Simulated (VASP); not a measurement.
# Ge (P-3m1) in VASP: settings compared, part 2 of 2

VASP 6.6.1.

## 3. Single point, PBE-based screened hybrid with 25 % exact exchange

This run uses another cell than the first one, of 23.38 Å³/atom.

The input, POSCAR:

```
Ge
1.0
    4.0934464939     -0.0000028889      0.0000000000
   -2.0467207451      3.5450300972      0.0000000000
    0.0000000000      0.0000000000      3.2220565878
Ge
2
Direct
    0.6666666667      0.3333333333      0.1113234050
    0.3333333333      0.6666666667      0.8886765950
```

The input, INCAR.step1:

```
PREC     = Accurate       # precision mode
ENCUT    = 520            # plane-wave cutoff, eV
EDIFF    = 1E-5           # SCF threshold, eV
ISMEAR   = -1             # smearing method
SIGMA    = 0.05           # smearing width, eV
LREAL    = False          # projectors in reciprocal space
LASPH    = True           # aspherical terms in the spheres
NELM     = 100            # most SCF steps
ALGO     = Normal         # electronic algorithm
ISIF     = 2              # what is computed and relaxed
LWAVE    = True           # write WAVECAR
GGA      = PE             # functional
NBANDS   = 21             # bands
```

The input, INCAR.step2:

```
PREC     = Accurate       # precision mode
ENCUT    = 520            # plane-wave cutoff, eV
EDIFF    = 1E-7           # SCF threshold, eV
ISMEAR   = -1             # smearing method
SIGMA    = 0.05           # smearing width, eV
LREAL    = False          # projectors in reciprocal space
LASPH    = True           # aspherical terms in the spheres
NELM     = 100            # most SCF steps
ALGO     = Normal         # electronic algorithm
ISIF     = 2              # what is computed and relaxed
LWAVE    = False          # write WAVECAR
LCHARG   = True           # write CHGCAR
GGA      = PE             # functional
LHFCALC  = True           # exact exchange
AEXX     = 0.25           # exact-exchange fraction
HFSCREEN = 0.3            # screening, 1/A
PRECFOCK = Normal       
LELF     = True           # ELF
LVHAR    = True         
ISTART   = 1            
NBANDS   = 21             # bands
```

The input, KPOINTS:

```
Automatic mesh
0
Gamma
  4 4 4
```

Potentials or basis: VASP PAW PBE potentials, release 64 (Ge_d).

Started as:

```
$ cat potpaw_PBE.64/Ge_d/POTCAR > POTCAR
$ cp INCAR.step1 INCAR
$ mpirun -np 1 vasp_std > vasp.out
$ cp INCAR.step2 INCAR
$ mpirun -np 1 vasp_std > vasp.out
```

OUTCAR:

```text
PREC = Accurate
   ENCUT = 520
   EDIFF = 1E-7
   ISMEAR = -1
   LREAL = False
   LASPH = True
   NELM = 100
   ISIF = 2
   GGA = PE
   LHFCALC = True
   AEXX = 0.25
   HFSCREEN = 0.3
   PRECFOCK = Normal
   ISTART = 1

 ion  position               nearest neighbor table
   1  0.667  0.333  0.111-   2 2.47   2 2.47   2 2.47
   2  0.333  0.667  0.889-   1 2.47   1 2.47   1 2.47

  LATTYP: Found a hexagonal cell.
 ALAT       =     4.0934464939
 C/A-ratio  =     0.7871256147

  Lattice vectors:

 A1 = (   4.0934464939,  -0.0000028889,   0.0000000000)
 A2 = (  -2.0467207451,   3.5450300972,   0.0000000000)
 A3 = (   0.0000000000,   0.0000000000,   3.2220565878)

Analysis of symmetry for initial positions (statically):
=====================================================================
 Subroutine PRICEL returns:
 Original cell was already a primitive cell.

 Routine SETGRP: Setting up the symmetry group for a
 hexagonal supercell.

 Subroutine GETGRP returns: Found 12 space group operations
 (whereof 12 operations were pure point group operations)
 out of a pool of 24 trial point group operations.

The static configuration has the point symmetry D_3d.

Analysis of symmetry for dynamics (positions and initial velocities):
=====================================================================
 Subroutine PRICEL returns:
 Original cell was already a primitive cell.

 Routine SETGRP: Setting up the symmetry group for a
 hexagonal supercell.

 Subroutine GETGRP returns: Found 12 space group operations
 (whereof 12 operations were pure point group operations)
 out of a pool of 24 trial point group operations.

The dynamic configuration has the point symmetry D_3d.
[... 104 lines left out ...]
   IALGO  =     38    algorithm
   IMIX   =      1    mixing-type and parameters
     AMIX     =   0.40;   BMIX     =  1.00
     AMIX_MAG =   1.60;   BMIX_MAG =  1.00
  volume/ion in A,a.u.               =      23.38       157.76
  Fermi-wavevector in a.u.,A,eV,Ry     =   1.379898  2.607628 25.907086  1.904117
  Thomas-Fermi vector in A             =   2.504825
   LORBIT       =      0    0 simple, 1 ext, 2 COOP (PROOUT), +10 PAW based schemes
   GGA     = PE    functional components
   LHFCALC =     T    Hartree Fock is set to
   PRECFOCK=normal    Normal, Fast or Accurate (Low or Medium for compatibility)
   ENCUT4O =  -1.0   cutoff for four orbital integrals eV
   NKREDX  =     1    reduce k-point grid by
   NKREDY  =     1    reduce k-point grid by
   NKREDZ  =     1    reduce k-point grid by
   AEXX    =    0.2500 exact exchange contribution
   HFSCREEN=    0.3000 screening length (either q_TF or 0.3 A-1)
   HFSCREENC=   0.3000 screening length for correlation (either q_TF or 0.3 A-1)
   ENCUTFOCK=  -1.0 apply spherical cutoff to Coloumb kernel
   IVDW    =     0    specifies the selected vdW correction
   LEPSILON=     F    determine dielectric tensor
   LRPA    =     F    only Hartree local field effects (RPA)
 non-spin polarized calculation
  energy-cutoff  :      520.00
  volume of cell :       46.76
 maximum number of plane-waves:      1272
  NGX = 24; NGY = 24; NGZ = 18

 number of electron      27.9999978 magnetization

 Free energy of the ion-electron system (eV)
  ---------------------------------------------------
  ext. energy  EPLUGINS =         0.00000000
  ---------------------------------------------------
  free energy    TOTEN  =        -9.57479692 eV

  energy without entropy =       -9.57017642  energy(sigma->0) =       -9.57248667

 E-fermi :   4.5455     XC(G=0):  -8.3600

 val. band max:        4.3231265827   @ k =   0.0000   0.0000   0.5000
 cond. band min:       4.6251937087   @ k =   0.2500   0.0000   0.0000
 fundamental gap:      0.3020671260
 Fermi energy:         4.5455053310

 k-point     1 :       0.0000    0.0000    0.0000
  band No.  band energies     occupation
      1     -23.3885      2.00000
      2     -23.3885      2.00000
      3     -23.3698      2.00000
      4     -23.3363      2.00000
      5     -23.3363      2.00000
      6     -23.3243      2.00000
[... 301 lines left out ...]
     20      15.3100      0.00000
     21      17.1619      0.00000

------------------------ aborting loop because EDIFF is reached ----------------------------------------

  FORCE on cell =-STRESS in cart. coord.  units (eV):
  Direction    XX          YY          ZZ          XY          YZ          ZX
  --------------------------------------------------------------------------------------
  -------------------------------------------------------------------------------------
  Total       -0.0264828     -0.0264828      0.0085827      0.0000000      0.0000000      0.0000000
  in kB       -0.9074689     -0.9074689      0.2940997      0.0000000      0.0000000      0.0000000
  external PRESSURE =      -0.5069461 kB  Pullay stress =       0.0000000 kB

 VOLUME and BASIS-vectors are now :
 -----------------------------------------------------------------------------
  energy-cutoff  :      520.00
  volume of cell :       46.76
      direct lattice vectors                 reciprocal lattice vectors
     4.093446494 -0.000002889  0.000000000     0.244293020  0.141042411  0.000000000
    -2.046720745  3.545030097  0.000000000     0.000000199  0.282085167  0.000000000
     0.000000000  0.000000000  3.222056588     0.000000000  0.000000000  0.310360781

 POSITION                                       TOTAL-FORCE (eV/Angst)
 -----------------------------------------------------------------------------------
      2.04672      1.18167      0.35869        -0.000000     -0.000000     -0.005976
      0.00000      2.36335      2.86337         0.000000      0.000000      0.005976
 -----------------------------------------------------------------------------------
    total drift:                               -0.000000     -0.000000     -0.000000

  FREE ENERGIE OF THE ION-ELECTRON SYSTEM (eV)
  ---------------------------------------------------
  free  energy   TOTEN  =        -9.5747969199 eV

  energy  without entropy=       -9.5701764181  energy(sigma->0) =       -9.57248667
```

Wall time 10 min (1 thread of Intel Xeon 6975P-C (Granite Rapids), shared host); peak memory 0.26 GiB.

Results:

| Item | Value |
| --- | --- |
| Free energy | -9.5748 eV |
| Pressure | -0.1 GPa |
| Largest force | 0.006 eV/Å |
| Band gap on the k mesh | zero (bands 14 and 15 overlap by 4.36 eV) |

Forces in eV/Å, atoms in the order of the input:
```
Ge   0.000  0.000 -0.006
Ge   0.000  0.000  0.006
```

Caveat: the k points lie up to 0.49 Å⁻¹ apart, too coarse for converged energies and pressures of a metal; the PAW data sets were made with another functional, which shifts forces and pressure a little.

## 4. Single point, PBE

This run uses another cell than the first one, of 24.10 Å³/atom.

The input, INCAR:

```
SYSTEM = Ge
PREC     = Accurate       ! precision mode
ENCUT    = 520            ! plane-wave cutoff, eV
EDIFF    = 1E-6           ! SCF threshold, eV
ISMEAR   = -1             ! smearing method
SIGMA    = 0.04           ! smearing width, eV
LREAL    = .FALSE.        ! projectors in reciprocal space
LASPH    = .TRUE.         ! aspherical terms in the spheres
NELM     = 100            ! most SCF steps
ALGO     = Normal         ! electronic algorithm
ISIF     = 2              ! what is computed and relaxed
LWAVE    = .FALSE.        ! write WAVECAR
LCHARG   = .FALSE.        ! write CHGCAR
GGA      = PE             ! functional
NBANDS   = 21             ! bands
```

The input, KPOINTS:

```
regular mesh
0
G
  5 5 5
  0 0 0
```

The input, POSCAR:

```
Ge
1.0
    4.0904100000      0.0000000000      0.0000000000
   -2.0452000000      3.5424000000      0.0000000000
    0.0000000000      0.0000000000      3.3265800000
Ge
2
Direct
    0.6666700000      0.3333300000      0.1408600000
    0.3333300000      0.6666700000      0.8591400000
```

Started as:

```
$ cat potpaw_PBE.64/Ge_d/POTCAR > POTCAR
$ mpirun -np 1 vasp_std > vasp.out
```

Run time: 64 s. Hardware: 1 thread of Intel Xeon 8259CL, shared host; peak memory 0.15 GiB.

It converged, with:

* Free energy: -8.3963 eV
* Pressure: -2.1 GPa
* Largest force: 0.135 eV/Å
* Band gap on the k mesh: zero (bands 14 and 15 overlap by 3.68 eV)

Forces on the atoms (eV/Å):
```
Ge   0.000  0.000  0.135
Ge   0.000  0.000 -0.135
```

Stress tensor (GPa, compression positive):
```
-1.05  0.00  0.00
 0.00 -1.05  0.00
 0.00  0.00 -4.19
```

Levels at points of the mesh, in eV from the Fermi level:
| k point | band 11 | band 12 | band 13 | band 14 | band 15 | band 16 | band 17 | band 18 |
| --- | --- | --- | --- | --- | --- | --- | --- | --- |
| (0.00, 0.00, 0.00) | -11.70 | -2.34 | -0.83 | -0.83 | 2.61 | 3.20 | 3.20 | 3.48 |

Caveat: the k points lie up to 0.38 Å⁻¹ apart, too coarse for converged energies and pressures of a metal.

## 5. Single point, PBE

This run uses another cell than the first one, of 24.10 Å³/atom.

The input, INCAR:

```
SYSTEM = Ge
PREC = Accurate
ENCUT = 500
EDIFF = 1E-6
ISMEAR = -1
SIGMA = 0.03
LREAL = .False.
LASPH = .True.
NELM = 120
ALGO = Normal
ISIF = 2
LWAVE = .False.
LCHARG = .False.
GGA = PE
NBANDS = 21
GGA_COMPAT = .False.
```

The input, KPOINTS:

```
Automatic mesh
0
Gamma
  5 5 5
  0 0 0
```

POSCAR is that of step 4.

Started as:

```
$ cat potpaw_PBE.64/Ge_d/POTCAR > POTCAR
$ mpirun -np 1 vasp_std > vasp.out
```

Run time: 28 s. Hardware: 1 thread of Intel Xeon 8481C, shared host; peak memory 0.17 GiB.

It converged, with:

* Free energy: -8.3947 eV
* Pressure: -2.2 GPa
* Largest force: 0.139 eV/Å
* Band gap on the k mesh: zero (bands 14 and 15 overlap by 3.68 eV)

Forces in eV/Å, atoms in the order of the input:
```
Ge   0.000  0.000  0.139
Ge   0.000  0.000 -0.139
```

Stress tensor (GPa, compression positive):
```
-1.07  0.00  0.00
 0.00 -1.07  0.00
 0.00  0.00 -4.38
```

Levels at points of the mesh, in eV from the Fermi level:
```
           k point  band 10  band 11  band 12  band 13  band 14  band 15  band 16  band 17  band 18  band 19
(0.00, 0.00, 0.00)   -24.17   -11.70    -2.34    -0.83    -0.83     2.61     3.20     3.20     3.48     7.00
```

Caveat: the k points lie up to 0.38 Å⁻¹ apart, too coarse for converged energies and pressures of a metal.

## 6. The runs side by side

```csv
level,cell,k mesh,cutoff (eV),smearing,grid for exact exchange (PRECFOCK),share of exact exchange,screening parameter,gap on the mesh (eV),pressure (GPa),largest force (eV/Å)
HSE06,"a = 4.086, b = 4.086, c = 3.218 Å, angles 90.0, 90.0, 120.0°, 2 atoms, atomic positions A",4 × 4 × 4,520,fermi-dirac 0.05 eV,Normal,0.25,0.2079 1/Å,none,0.0,0.01
PBE-based screened hybrid with 25 % exact exchange,"a = 4.093, b = 4.093, c = 3.222 Å, angles 90.0, 90.0, 120.0°, 2 atoms, atomic positions A",4 × 4 × 4,520,fermi-dirac 0.05 eV,Normal,0.25,0.3 1/Å,none,-0.1,0.01
PBE,"a = 4.090, b = 4.090, c = 3.327 Å, angles 90.0, 90.0, 120.0°, 2 atoms, atomic positions B",5 × 5 × 5,520,fermi-dirac 0.04 eV,-,-,-,none,-2.1,0.14
PBE,"a = 4.090, b = 4.090, c = 3.327 Å, angles 90.0, 90.0, 120.0°, 2 atoms, atomic positions B",5 × 5 × 5,500,fermi-dirac 0.03 eV,-,-,-,none,-2.2,0.14
```

Alike in all rows: task single point; potentials or basis VASP PAW PBE potentials, release 64 (Ge_d); no spin polarisation.

Caveats: all runs use coarse meshes; the PAW data sets were made with another functional, which shifts forces and pressure a little (at least some runs).

Absolute energies hang on the potentials; compare differences alone.

The gap in the log of VASP goes by the Fermi energy; the results here count the filled bands.